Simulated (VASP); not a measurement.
# Cs4La3B (Cmmm) in VASP: notebook

Cs4La3B is run at these levels: PBE; tasks: single point, relaxation of cell and atoms.

All numbers are computed with VASP 6.6.1; they aren't measurements. Logs are shortened: lines on timing, memory, paths and dates and some standing lists are left out, and cuts for length are marked.

## Step 1: The cell of the first run

It takes space group Cmmm (No. 65, orthorhombic). Conventional cell: a = 8.147 Å, b = 8.615 Å, c = 12.250 Å, α = 90.00°, β = 90.00°, γ = 90.00°. Within 4.9 Å of Cs (site symmetry 2) lie 3 La at 3.71 to 4.75 Å and 5 Cs at 4.07 to 4.83 Å and 2 B at 4.75 Å. Within 3.9 Å of La (site symmetry 2/m) lie 2 La at 2.96 Å and 2 B at 2.96 Å and 2 Cs at 3.71 Å. Within 3.9 Å of La (site symmetry mmm) lie 4 La at 2.96 Å. B (site symmetry mmm) has 4 La at 2.96 Å within 3.9 Å.

The cell was generated, and may not be a known phase.

## Step 2: Single point, PBE

INCAR reads:

```
PREC     = Accurate       # precision mode
ENCUT    = 520            # plane-wave cutoff, eV
EDIFF    = 1E-6           # SCF threshold, eV
ISMEAR   = 0              # smearing method
SIGMA    = 0.2            # smearing width, eV
LREAL    = F              # projectors in reciprocal space
LASPH    = T              # aspherical terms in the spheres
NELM     = 100            # most SCF steps
ALGO     = Normal         # electronic algorithm
ISIF     = 2              # what is computed and relaxed
LWAVE    = F              # write WAVECAR
LCHARG   = T              # write CHGCAR
GGA      = PE             # functional
LELF     = T              # ELF
LVHAR    = T            
NBANDS   = 46             # bands
```

KPOINTS reads:

```
regular mesh
0
Gamma
  3 3 2
```

POSCAR reads:

```
Cs4La3B
1.0
    4.0733846515     -4.3075480057      0.0000000000
    4.0733846515      4.3075480057      0.0000000000
    0.0000000000      0.0000000000     12.2497433434
Cs La B
4 3 1
Direct
    0.0000000000      0.5000000000      0.1972749131
    0.5000000000      0.0000000000      0.8027250869
    0.0000000000      0.5000000000      0.8027250869
    0.5000000000      0.0000000000      0.1972749131
    0.0000000000      0.5000000000      0.5000000000
    0.5000000000      0.0000000000      0.5000000000
    0.5000000000      0.5000000000      0.5000000000
    0.0000000000      0.0000000000      0.5000000000
```

Potentials or basis: VASP PAW PBE potentials, release 64 (Cs_sv, La, B).

The run is started by

```sh
$ cat potpaw_PBE.64/Cs_sv/POTCAR potpaw_PBE.64/La/POTCAR potpaw_PBE.64/B/POTCAR > POTCAR
$ mpirun -np 1 vasp_std > vasp.out
```

OUTCAR:

```text
PREC = Accurate
   ENCUT = 520
   EDIFF = 1E-6
   ISMEAR = 0
   LREAL = F
   LASPH = T
   NELM = 100
   ISIF = 2
   GGA = PE

 ion  position               nearest neighbor table
   1  0.000  0.500  0.197-
   2  0.500  0.000  0.803-
   3  0.000  0.500  0.803-
   4  0.500  0.000  0.197-
   5  0.000  0.500  0.500-   7 2.96   7 2.96
   6  0.500  0.000  0.500-   7 2.96   7 2.96
   7  0.500  0.500  0.500-   5 2.96   6 2.96   6 2.96   5 2.96
   8  0.000  0.000  0.500-

  LATTYP: Found a base centered orthorhombic cell.
 ALAT       =     8.1467693030
 B/A-ratio  =     1.0574861876
 C/A-ratio  =     1.5036320396

  Lattice vectors:

 A1 = (   4.0733846515,  -4.3075480057,   0.0000000000)
 A2 = (   4.0733846515,   4.3075480057,   0.0000000000)
 A3 = (   0.0000000000,   0.0000000000,  12.2497433434)

Analysis of symmetry for initial positions (statically):
=====================================================================
 Subroutine PRICEL returns:
 Original cell was already a primitive cell.

 Routine SETGRP: Setting up the symmetry group for a
 base centered orthorhombic supercell.

 Subroutine GETGRP returns: Found  8 space group operations
 (whereof  8 operations were pure point group operations)
 out of a pool of  8 trial point group operations.

The static configuration has the point symmetry D_2h.

Analysis of symmetry for dynamics (positions and initial velocities):
=====================================================================
 Subroutine PRICEL returns:
 Original cell was already a primitive cell.

 Routine SETGRP: Setting up the symmetry group for a
 base centered orthorhombic supercell.

 Subroutine GETGRP returns: Found  8 space group operations
 (whereof  8 operations were pure point group operations)
 out of a pool of  8 trial point group operations.

The dynamic configuration has the point symmetry D_2h.

 Subroutine INISYM returns: Found  8 space group operations
 (whereof  8 operations are pure point group operations),
 and found     1 'primitive' translations

----------------------------------------------------------------------------------------

                                     Primitive cell

  volume of cell :     429.8753

  direct lattice vectors                    reciprocal lattice vectors
     4.073384651 -4.307548006  0.000000000     0.122748044 -0.116075317  0.000000000
     4.073384651  4.307548006  0.000000000     0.122748044  0.116075317  0.000000000
     0.000000000  0.000000000 12.249743343     0.000000000  0.000000000  0.081634363

  length of vectors
     5.928526996  5.928526996 12.249743343     0.168939521  0.168939521  0.081634363

  position of ions in fractional coordinates (direct lattice)
     0.000000000  0.500000000  0.197274913
     0.500000000  0.000000000  0.802725087
     0.000000000  0.500000000  0.802725087
     0.500000000  0.000000000  0.197274913
     0.000000000  0.500000000  0.500000000
     0.500000000  0.000000000  0.500000000
     0.500000000  0.500000000  0.500000000
     0.000000000  0.000000000  0.500000000

  ion indices of the primitive-cell ions
   primitive index   ion index
                 1           1
                 2           2
                 3           3
                 4           4
                 5           5
                 6           6
                 7           7
                 8           8

----------------------------------------------------------------------------------------

 KPOINTS: regular mesh

Automatic generation of k-mesh.
 Grid dimensions read from file:
 generate k-points for:    3    3    2

 Generating k-lattice:

  Cartesian coordinates                     Fractional coordinates (reciprocal lattice)
     0.040916015 -0.038691772  0.000000000     0.333333333  0.000000000  0.000000000
     0.040916015  0.038691772  0.000000000     0.000000000  0.333333333  0.000000000
     0.000000000  0.000000000  0.040817182     0.000000000  0.000000000  0.500000000

  Length of vectors
     0.056313174  0.056313174  0.040817182

  Shift w.r.t. Gamma in fractional coordinates (k-lattice)
     0.000000000  0.000000000  0.000000000

 Subroutine IBZKPT returns following result:
 ===========================================

 Found      8 irreducible k-points:

 Following reciprocal coordinates:
            Coordinates               Weight
  0.000000  0.000000  0.000000      1.000000
  0.333333  0.000000  0.000000      4.000000
  0.333333  0.333333  0.000000      2.000000
 -0.333333  0.333333  0.000000      2.000000
  0.000000  0.000000  0.500000      1.000000
  0.333333  0.000000  0.500000      4.000000
  0.333333  0.333333  0.500000      2.000000
 -0.333333  0.333333  0.500000      2.000000
   k-points           NKPTS =      8   k-points in BZ     NKDIM =      8   number of bands    NBANDS=     46
   number of dos      NEDOS =    301   number of ions     NIONS =      8
   total plane-waves  NPLWV = 221184
   dimension x,y,z NGX =    48 NGY =   48 NGZ =   96
   dimension x,y,z NGXF=    96 NGYF=   96 NGZF=  192
   ions per type =               4   3   1
   NGX,Y,Z   is equivalent  to a cutoff of  13.46, 13.46, 13.03 a.u.
   NGXF,Y,Z  is equivalent  to a cutoff of  26.92, 26.92, 26.06 a.u.
 SYSTEM =  unknown system
   PREC   = accura    normal or accurate (medium, high low for compatibility)
   ISTART =      0    job   : 0-new  1-cont  2-samecut
   ICHARG =      2    charge: 1-file 2-atom 10-const
   ISPIN  =      1    spin polarized calculation?
   LNONCOLLINEAR =      F non collinear calculations
   LSORBIT =      F    spin-orbit coupling
   LASPH  =      T    aspherical Exc in radial PAW
   ENCUT  =  520.0 eV  38.22 Ry    6.18 a.u.  11.02 11.02 22.78*2*pi/ulx,y,z
   NELM   =    100;   NELMIN=  2; NELMDL= -5     # of ELM steps
   EDIFF  = 0.1E-05   stopping-criterion for ELM
   LREAL  =      F    real-space projection
   EDIFFG = 0.1E-04   stopping-criterion for IOM
   NSW    =      0    number of steps for IOM
   IBRION =     -1    ionic relax: 0-MD 1-quasi-New 2-CG
   NFREE  =      0    steps in history (QN), initial steepest desc. (CG)
   ISIF   =      2    stress and relaxation
   ISYM   =      2    0-nonsym 1-usesym 2-fastsym
   POTIM  = 0.5000    time-step for ionic-motion
   TEBEG  =    0.0;   TEEND  =   0.0 temperature during run
   PSTRESS=    0.0 pullay stress
   NELECT =      72.0000    total number of electrons
   NUPDOWN=      -1.0000    fix difference up-down
   EMIN   =  10.00;   EMAX   =-10.00  energy-range for DOS
   EFERMI =   0.00;   METHOD = LEGACY
   ISMEAR =     0;   SIGMA  =   0.20  broadening in eV -4-tet -1-fermi 0-gaus
   EFERMI_NEDOS =   21; number of points for ismear=-14 and -15
   IALGO  =     38    algorithm
   IMIX   =      4    mixing-type and parameters
     AMIX     =   0.40;   BMIX     =  1.00
     AMIX_MAG =   1.60;   BMIX_MAG =  1.00
  volume/ion in A,a.u.               =      53.73       362.62
  Fermi-wavevector in a.u.,A,eV,Ry     =   0.902412  1.705311 11.079867  0.814347
  Thomas-Fermi vector in A             =   2.025612
   LORBIT       =      0    0 simple, 1 ext, 2 COOP (PROOUT), +10 PAW based schemes
   GGA     = PE    functional components
   LHFCALC =     F    Hartree Fock is set to
   AEXX    =    0.0000 exact exchange contribution
   IVDW    =     0    specifies the selected vdW correction
   LEPSILON=     F    determine dielectric tensor
   LRPA    =     F    only Hartree local field effects (RPA)
 non-spin polarized calculation
 Gauss-broadening in eV      SIGMA  =   0.20
  energy-cutoff  :      520.00
  volume of cell :      429.88
 maximum number of plane-waves:     11592
 NGX is ok and might be reduce to    48

 number of electron      72.0000000 magnetization

 Free energy of the ion-electron system (eV)
  ---------------------------------------------------
  ext. energy  EPLUGINS =         0.00000000
  ---------------------------------------------------
  free energy    TOTEN  =       -19.67959490 eV

  energy without entropy =      -19.51540526  energy(sigma->0) =      -19.59750008

 E-fermi :   3.0542     XC(G=0):  -7.3601

 val. band max:        3.0256647500   @ k =  -0.3333   0.3333   0.0000
 cond. band min:       3.0727313890   @ k =   0.3333   0.0000   0.5000
 fundamental gap:      0.0470666390
 Fermi energy:         3.0541733851

 k-point     1 :       0.0000    0.0000    0.0000
  band No.  band energies     occupation
      1     -29.9738      2.00000
      2     -29.5875      2.00000
      3     -28.9668      2.00000
      4     -20.7271      2.00000
      5     -20.7231      2.00000
      6     -20.6080      2.00000
[... 38 lines left out ...]
     45       4.3152      0.00000
     46       4.4152      0.00000

 k-point     2 :       0.3333    0.0000    0.0000
  band No.  band energies     occupation
      1     -29.8798      2.00000
      2     -29.6054      2.00000
      3     -29.0717      2.00000
      4     -20.6973      2.00000
      5     -20.6935      2.00000
      6     -20.6378      2.00000
[... 38 lines left out ...]
     45       4.3243      0.00000
     46       4.3891      0.00000

 k-point     3 :       0.3333    0.3333    0.0000
  band No.  band energies     occupation
      1     -29.7569      2.00000
      2     -29.6153      2.00000
      3     -29.2134      2.00000
      4     -20.6685      2.00000
      5     -20.6657      2.00000
      6     -20.6648      2.00000
[... 234 lines left out ...]
     45       4.5218      0.00000
     46       4.6052      0.00000

 k-point     8 :      -0.3333    0.3333    0.5000
  band No.  band energies     occupation
      1     -29.7644      2.00000
      2     -29.6045      2.00000
      3     -29.2167      2.00000
      4     -20.6968      2.00000
      5     -20.6899      2.00000
      6     -20.6401      2.00000
[... 38 lines left out ...]
     45       4.5407      0.00000
     46       4.5793      0.00000

------------------------ aborting loop because EDIFF is reached ----------------------------------------

  FORCE on cell =-STRESS in cart. coord.  units (eV):
  Direction    XX          YY          ZZ          XY          YZ          ZX
  --------------------------------------------------------------------------------------
  -------------------------------------------------------------------------------------
  Total        1.4657118      0.4804269      1.3005482      0.0000000      0.0000000      0.0000000
  in kB        5.4628166      1.7905868      4.8472397      0.0000000      0.0000000      0.0000000
  external PRESSURE =       4.0335477 kB  Pullay stress =       0.0000000 kB

 VOLUME and BASIS-vectors are now :
 -----------------------------------------------------------------------------
  energy-cutoff  :      520.00
  volume of cell :      429.88
      direct lattice vectors                 reciprocal lattice vectors
     4.073384651 -4.307548006  0.000000000     0.122748044 -0.116075317  0.000000000
     4.073384651  4.307548006  0.000000000     0.122748044  0.116075317  0.000000000
     0.000000000  0.000000000 12.249743343     0.000000000  0.000000000  0.081634363

 POSITION                                       TOTAL-FORCE (eV/Angst)
 -----------------------------------------------------------------------------------
      2.03669      2.15377      2.41657        -0.000000      0.000000     -0.061943
      2.03669     -2.15377      9.83318         0.000000      0.000000      0.061943
      2.03669      2.15377      9.83318        -0.000000      0.000000      0.061943
      2.03669     -2.15377      2.41657         0.000000      0.000000     -0.061943
      2.03669      2.15377      6.12487         0.000000      0.000000      0.000000
      2.03669     -2.15377      6.12487        -0.000000      0.000000      0.000000
      4.07338      0.00000      6.12487         0.000000      0.000000      0.000000
      0.00000      0.00000      6.12487         0.000000      0.000000      0.000000
 -----------------------------------------------------------------------------------
    total drift:                                0.000000      0.000000     -0.000000

  FREE ENERGIE OF THE ION-ELECTRON SYSTEM (eV)
  ---------------------------------------------------
  free  energy   TOTEN  =       -19.6795949047 eV

  energy  without entropy=      -19.5154052560  energy(sigma->0) =      -19.59750008
```

It took 7.6 min on 1 thread of Intel Xeon 6975P-C (Granite Rapids), shared host; peak memory 0.58 GiB.

Results:

| Item | Value |
| --- | --- |
| Free energy | -19.6796 eV |
| Pressure | 0.4 GPa |
| Largest force | 0.062 eV/Å |
| Band gap on the k mesh | zero (bands 36 and 37 overlap by 0.06 eV) |

Forces in eV/Å, atoms in the order of the input:
```
Cs   0.000  0.000 -0.062
Cs   0.000  0.000  0.062
Cs   0.000  0.000  0.062
Cs   0.000  0.000 -0.062
La   0.000  0.000  0.000
La   0.000  0.000  0.000
La   0.000  0.000  0.000
B    0.000  0.000  0.000
```

Stress tensor (GPa, compression positive):
```
0.55 0.00 0.00
0.00 0.18 0.00
0.00 0.00 0.48
```

Caveat: spin-orbit coupling is left out, which moves the levels of the heavy elements.

## Step 3: Relaxation of cell and atoms, PBE

This run uses another cell than the first one, of 46.89 Å³/atom.

INCAR reads:

```
PREC = Accurate
ENCUT = 600
EDIFF = 1E-7
ISMEAR = 0
SIGMA = 0.2
LREAL = F
LASPH = T
NELM = 100
ALGO = Normal
ISIF = 3
LWAVE = F
LCHARG = F
GGA = PE
IBRION = 2
NSW = 36
EDIFFG = -0.08
```

KPOINTS reads:

```
Automatic mesh
0
Gamma
  3 3 2
```

POSCAR reads:

```
Cs4La3B
1.0
    3.8044634000     -4.0487768800      0.0000000000
    3.8044634000      4.0487768800      0.0000000000
    0.0000000000      0.0000000000     12.1777752200
Cs La B
4 3 1
Direct
    0.0000000000      0.5000000000      0.2012548000
    0.5000000000      0.0000000000      0.7987452000
    0.0000000000      0.5000000000      0.7987452000
    0.5000000000      0.0000000000      0.2012548000
    0.0000000000      0.5000000000      0.5000000000
    0.5000000000      0.0000000000      0.5000000000
    0.5000000000      0.5000000000      0.5000000000
    0.0000000000      0.0000000000      0.5000000000
```

Potentials or basis: VASP PAW PBE potentials, release 64 (Cs_sv, La, B).

The run is started by

```sh
$ cat potpaw_PBE.64/Cs_sv/POTCAR potpaw_PBE.64/La/POTCAR potpaw_PBE.64/B/POTCAR > POTCAR
$ mpirun -np 1 vasp_std > vasp.out
```

Wall time 33 min (1 thread of Intel Xeon 6975P-C (Granite Rapids), shared host); peak memory 0.64 GiB.

Results (log left out):

| Quantity | Value |
| --- | --- |
| Free energy | -19.7119 eV |
| Relaxed volume | 56.82 Å³/atom |
| Relaxed cell | a = 5.982 Å, b = 5.982 Å, c = 12.712 Å, α = 90.00°, β = 90.00°, γ = 92.02° |
| Space group after relaxing (to 0.1 Å) | Cmmm (No. 65) |
| Energy gained by relaxing | 99.0 meV/atom |
| Ionic steps | 6 |
| Pressure after relaxing | 0.0 GPa |
| Largest force after relaxing | 0.028 eV/Å |
| Band gap on the k mesh | zero (bands 36 and 37 overlap by 0.04 eV) |

Forces on the atoms (eV/Å):
```
Cs   0.000  0.000 -0.028
Cs   0.000  0.000  0.028
Cs   0.000  0.000  0.028
Cs   0.000  0.000 -0.028
La   0.000  0.000  0.000
La   0.000  0.000  0.000
La   0.000  0.000  0.000
B    0.000  0.000  0.000
```

Stress tensor (GPa, compression positive):
```
 0.10  0.00  0.00
 0.00 -0.12  0.00
 0.00  0.00 -0.04
```

Step by step:
| step | energy change (eV) | largest force (eV/Å) | pressure (GPa) | volume (Å³) |
| --- | --- | --- | --- | --- |
| 1 | 0.0000 | 0.1053 | 3.34 | 375.16 |
| 2 | -0.7413 | 0.1074 | 0.43 | 430.24 |
| 3 | -0.7492 | 0.1057 | 0.07 | 441.06 |
| 4 | -0.7506 | 0.1063 | 0.17 | 438.04 |
| 5 | -0.7697 | 0.0815 | 0.11 | 442.69 |
| 6 | -0.7917 | 0.0276 | -0.02 | 454.56 |

Final structure:
```yaml
crystal:
  lattice:
    - [4.15433, -4.30376, 0.00000]
    - [4.15433, 4.30376, 0.00000]
    - [0.00000, 0.00000, 12.71194]
  atoms:
    - { symbol: Cs, position: [0.00000, 0.50000, 0.19924] }
    - { symbol: Cs, position: [0.50000, 0.00000, 0.80076] }
    - { symbol: Cs, position: [0.00000, 0.50000, 0.80076] }
    - { symbol: Cs, position: [0.50000, 0.00000, 0.19924] }
    - { symbol: La, position: [0.00000, 0.50000, 0.50000] }
    - { symbol: La, position: [0.50000, 0.00000, 0.50000] }
    - { symbol: La, position: [0.50000, 0.50000, 0.50000] }
    - { symbol: B, position: [0.00000, 0.00000, 0.50000] }
```

Levels at points of the mesh, in eV from the Fermi level:
```
           k point  band 32  band 33  band 34  band 35  band 36  band 37  band 38  band 39  band 40  band 41
(0.00, 0.00, 0.00)    -0.99    -0.87    -0.87    -0.64    -0.37     0.03     0.21     0.39     0.44     0.45
(0.00, 0.00, 0.50)    -1.17    -1.00    -0.89    -0.64    -0.19    -0.07     0.33     0.34     0.40     0.47
```

Caveat: the k points lie up to 0.35 Å⁻¹ apart in the final cell; the volume moved by over 15 % at a fixed basis, so the end points are rough; spin-orbit coupling is left out, which moves the levels of the heavy elements.

The gap in the log of VASP goes by the Fermi energy; the results here count the filled bands.